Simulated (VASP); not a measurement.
**Ru2C5: single point with PBE**

Crystal: Ru2C5.

```
Ru C
1.0
     0.00000    3.74500    3.74500
     3.74500    0.00000    3.74500
     3.74500    3.74500    0.00000
Ru C
2 5
Cartesian
  3.7450 3.7450 3.7450
  1.8725 1.8725 1.8725
  0.0000 0.0000 0.0000
  0.8302 0.8302 0.8302
  2.9148 2.9148 0.8302
  2.9148 0.8302 2.9148
  0.8302 2.9148 2.9148
```

The cell was generated, and may not be a known phase.

| Property | Result |
| --- | --- |
| Program | VASP 6.6.1 |
| Task | single point |
| Functional | PBE |
| Potentials or basis | VASP PAW PBE potentials, release 64 (Ru_pv, C) |
| Cutoff | 600 eV |
| k mesh | 4 × 4 × 4 |
| Occupations | gaussian, width 0.2 eV |
| Spin | no spin polarisation |
| Dipole correction | no |
| Further INCAR settings | ALGO = Normal; EDIFF = 1e-06; NBANDS = 33 |

* Pressure: 0.3 GPa
* Largest force: 0.006 eV/Å
* Band gap on the k mesh: zero (bands 24 and 25 overlap by 0.13 eV)

Forces on the atoms (eV/Å):
```
Ru   0.000  0.000  0.000
Ru   0.000  0.000  0.000
C    0.000  0.000  0.000
C   -0.003 -0.003 -0.003
C    0.003  0.003 -0.003
C    0.003 -0.003  0.003
C   -0.003  0.003  0.003
```

Levels at points of the mesh, in eV from the Fermi level:
```
           k point  band 22  band 23  band 24  band 25  band 26  band 27
(0.00, 0.00, 0.00)     0.10     0.10     0.10     1.63     1.64     1.64
(0.50, 0.00, 0.00)    -0.44    -0.26    -0.26     0.13     0.13     1.61
(0.50, 0.50, 0.00)    -0.52    -0.52    -0.33     0.19     0.19     0.59
```

Run time: 84 s on 1 thread of Intel Xeon 8481C, on a shared host, peak memory 0.26 GiB.

Caveat: the k points lie up to 0.36 Å⁻¹ apart.
